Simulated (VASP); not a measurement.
Set up this calculation in VASP 6.6.1, as the native input.

| Item | Value |
| --- | --- |
| Task | single point |
| Functional | PBE |
| Potentials or basis | VASP PAW PBE potentials, release 64 (Be, Ir) |
| Cutoff | 600 eV |
| k mesh | 18 × 18 × 10 |
| Occupations | gaussian, width 0.1 eV |
| Spin | no spin polarisation |
| Dipole correction | no |
| Further INCAR settings | ALGO = Normal; EDIFF = 1e-06; NBANDS = 14 |

The structure of Be2Ir lies in POSCAR:

```
Be2Ir
1.0
    2.6940013462      0.0000000000      0.0000000000
   -1.3470006731      2.3330736036      0.0000000000
    0.0000000000      0.0000000000      5.4532502280
Be Ir
2 1
Direct
    0.3333333333      0.6666666667      0.3294194573
    0.6666666667      0.3333333333      0.6705805427
    0.0000000000      0.0000000000      0.0000000000
```

The cell was generated, and may not be a known phase.

These files were run (other wordings do the same):

INCAR

```
PREC = Accurate ; ENCUT = 600
EDIFF = 1E-6 ; ISMEAR = 0
SIGMA = 0.1 ; LREAL = F
LASPH = T ; NELM = 120
ALGO = Normal ; ISIF = 2
LWAVE = F ; LCHARG = T
GGA = PE ; LELF = T
LVHAR = T ; NBANDS = 14
GGA_COMPAT = F
```

KPOINTS

```
Automatic mesh
0
Gamma
  18 18 10
```

Potentials or basis: VASP PAW PBE potentials, release 64 (Be, Ir).

Run with:

```bash
$ cat potpaw_PBE.64/Be/POTCAR potpaw_PBE.64/Ir/POTCAR > POTCAR
$ mpirun -np 1 vasp_std > vasp.out
```

It gave:

- Pressure: 0.3 GPa
- Largest force: 0.019 eV/Å
- Band gap on the k mesh: zero (an odd number of electrons rules out a gap without spin polarisation)

Caveat: spin-orbit coupling is left out, which moves the levels of the heavy elements.

It took 2.9 min on 1 thread of Intel(R) Xeon(R) Processor (Emerald Rapids), on a shared host, peak memory 0.34 GiB.
